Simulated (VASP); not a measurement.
AgCl, 8 atoms in the cell. The structure is cubic, space group F-43m (No. 216). Conventional cell: a = 6.059 Å, b = 6.059 Å, c = 6.059 Å, α = 90.00°, β = 90.00°, γ = 90.00°. Ag (site symmetry -43m) has 4 Cl at 2.62 Å within 3.5 Å. Within 3.5 Å of Cl (site symmetry -43m) lie 4 Ag at 2.62 Å. 

| Property | Result |
| --- | --- |
| Program | VASP 6.6.1 |
| Task | single point |
| Functional | PBE |
| Potentials or basis | VASP PAW PBE potentials, release 64 (Ag, Cl) |
| Cutoff | 500 eV |
| k mesh | 6 × 6 × 6 |
| Occupations | gaussian, width 0.02 eV |
| Spin | no spin polarisation |
| Dipole correction | no |
| Further INCAR settings | ALGO = Normal; EDIFF = 1e-06; NBANDS = 46 |

Potentials or basis: VASP PAW PBE potentials, release 64 (Ag, Cl).

The run is started by

```sh
$ cat potpaw_PBE.64/Ag/POTCAR potpaw_PBE.64/Cl/POTCAR > POTCAR
$ mpirun -np 1 vasp_std > vasp.out
```

Hardware: 1 thread of Intel(R) Xeon(R) Platinum 8375C CPU @ 2.90GHz (Ice Lake) (shared host).

Problem. How long does it take, and how much memory?

Solution. Run time: 2 min on 1 thread of Intel(R) Xeon(R) Platinum 8375C CPU @ 2.90GHz (Ice Lake) (shared host), peak memory 0.39 GiB. Counts: scf iterations 14, k points 20.
